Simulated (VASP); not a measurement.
The system is ZnS.

```
Zn S
1.0
     3.81100    0.00000    0.00000
    -1.90550    3.30042    0.00000
     0.00000    0.00000    6.23400
Zn S
2 2
Direct
  0.33333 0.66667 0.00000
  0.66667 0.33333 0.50000
  0.33333 0.66667 0.38500
  0.66667 0.33333 0.88500
```

```yaml
Program: VASP 6.6.1
Task: relaxation of cell and atoms
Functional: r2SCAN
Potentials_or_basis: VASP PAW PBE potentials, release 64 (Zn, S)
Cutoff: 600 eV
k_mesh: 6 × 6 × 4
Occupations: gaussian, width 0.02 eV
Spin: no spin polarisation
```

At the start: pressure 0.1 GPa; volume 19.60 Å³/atom.

Problem. How do energy, volume and symmetry change on relaxing?

Solution. Over 10 steps the energy falls by 5.5 meV/atom; space group P6_3mc (No. 186, to 0.1 Å) before and after.

The path:
| step | energy change (eV) | largest force (eV/Å) | pressure (GPa) | volume (Å³) |
| --- | --- | --- | --- | --- |
| 1 | 0.0000 | 0.3187 | 0.14 | 78.41 |
| 2 | -0.0157 | 0.1165 | -0.18 | 78.61 |
| 3 | -0.0161 | 0.0749 | -0.22 | 78.64 |
| 4 | -0.0198 | 0.0354 | 0.06 | 78.36 |
| 5 | -0.0211 | 0.0064 | 0.25 | 78.16 |
| 6 | -0.0206 | 0.0538 | 0.61 | 77.77 |
| 7 | -0.0214 | 0.0141 | 0.37 | 78.03 |
| 8 | -0.0217 | 0.0025 | -0.19 | 78.57 |
| 9 | -0.0220 | 0.0045 | 0.07 | 78.32 |
| 10 | -0.0220 | 0.0027 | 0.00 | 78.38 |

Final structure:
```xyz
4
Lattice="3.8072 0.0000 0.0000 -1.9036 3.2971 0.0000 0.0000 0.0000 6.2444" Properties=species:S:1:pos:R:3 pbc="T T T"
Zn    0.0000    2.1981    0.0335
Zn    1.9036    1.0990    3.1557
S     0.0000    2.1981    2.3706
S     1.9036    1.0990    5.4929
```

Caveat: the PAW data sets were made with another functional, which shifts forces and pressure a little.

Cost: the r2SCAN cell relaxation behind this (4 atoms in its input) took 25 min of wall time on one MPI rank of Intel Xeon Platinum 8259CL (Skylake/Cascade Lake). Command: `mpirun -np 1 vasp_std > vasp.out`. The host was shared with other jobs, which can slow a run.
